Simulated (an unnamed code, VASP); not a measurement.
## YN: VASP beside the unnamed code

File INCAR:

```
SYSTEM = YN
  PREC = Accurate
  ENCUT = 600
  EDIFF = 1E-6
  ISMEAR = 0
  SIGMA = 0.1
  LREAL = .False.
  LASPH = .True.
  NELM = 200
  ALGO = Normal
  ISIF = 2
  LWAVE = .False.
  LCHARG = .False.
  LMAXMIX = 4
  LDAU = .True.
  LDAUTYPE = 2
  LDAUL = 2 -1
  LDAUU = 7.2 0
  LDAUJ = 0 0
  LDAUPRINT = 1
  GGA = RP
  NBANDS = 15
  GGA_COMPAT = .False.
```

The input KPOINTS:

```
regular mesh
0
Gamma
  6 6 6
  0 0 0
```

File POSCAR:

```
YN
1.0
    0.0000000000      2.6479930000      2.6479930000
    2.6479930000      0.0000000000      2.6479930000
    2.6479930000      2.6479930000      0.0000000000
Y N
1 1
Direct
    0.0000000000      0.0000000000      0.0000000000
    0.7500000000      0.7500000000      0.7500000000
```

Input for the unnamed code:

```yaml
crystal:
  lattice:
    - [0.0, 2.647993, 2.647993]
    - [2.647993, 0.0, 2.647993]
    - [2.647993, 2.647993, 0.0]
  atoms:
    - { symbol: "Y", position: [0.0, 0.0, 0.0] }
    - { symbol: "N", position: [0.75, 0.75, 0.75] }
basis:
  ecutwfc: 420
kpoints:
  mp_grid: { grid: [6, 6, 6] }
hamiltonian:
  xc: rpbe
  hubbard: { sites: [{ species: "Y", l: d, u_eff: 7.2 }] }
scf:
  occupations: { method: gaussian, width: 0.1 }
  max_iter: 76
output:
  forces: true
  stress: true
  eigenvalues: true
  populations: true
```

Alike in both runs: task single point; functional RPBE; k mesh 6 × 6 × 6; occupations gaussian, width 0.1 eV; no spin polarisation; Hubbard terms Y d U = 7.2 eV.

```csv
,VASP,unnamed code
version,VASP 6.6.1,unnamed code
potentials or method,"VASP PAW PBE potentials, release 64 (Y_sv, N), cutoff 600 eV","scalar-relativistic, plane waves, PAW"
valence electrons in the cell,16,16
```

```tsv
	VASP	unnamed code	unnamed code less VASP
gap on the k mesh at the Fermi level (eV)	1.52	1.40	-0.112
least direct gap on the mesh (eV)	2.48	2.36	-0.126
pressure (GPa)	19.9	12.6	-7.34
```

VASP's potentials were made for PBE, not for RPBE. The programs project onto different local orbitals, so the same U acts differently, and such runs can settle in different states.

Cost of the runs:

- unnamed code: 4 s of wall time on 1 thread (processor not recorded), started by `dft run input.yaml --threads 1 --pin off --max-ram 1331MiB --backend cpu --events-out ev --progress --plain --runs-dir out`.

Each time is that of a single run on a shared host, so it is rough. A time includes anything else that the run computed. The unnamed code was a development build.
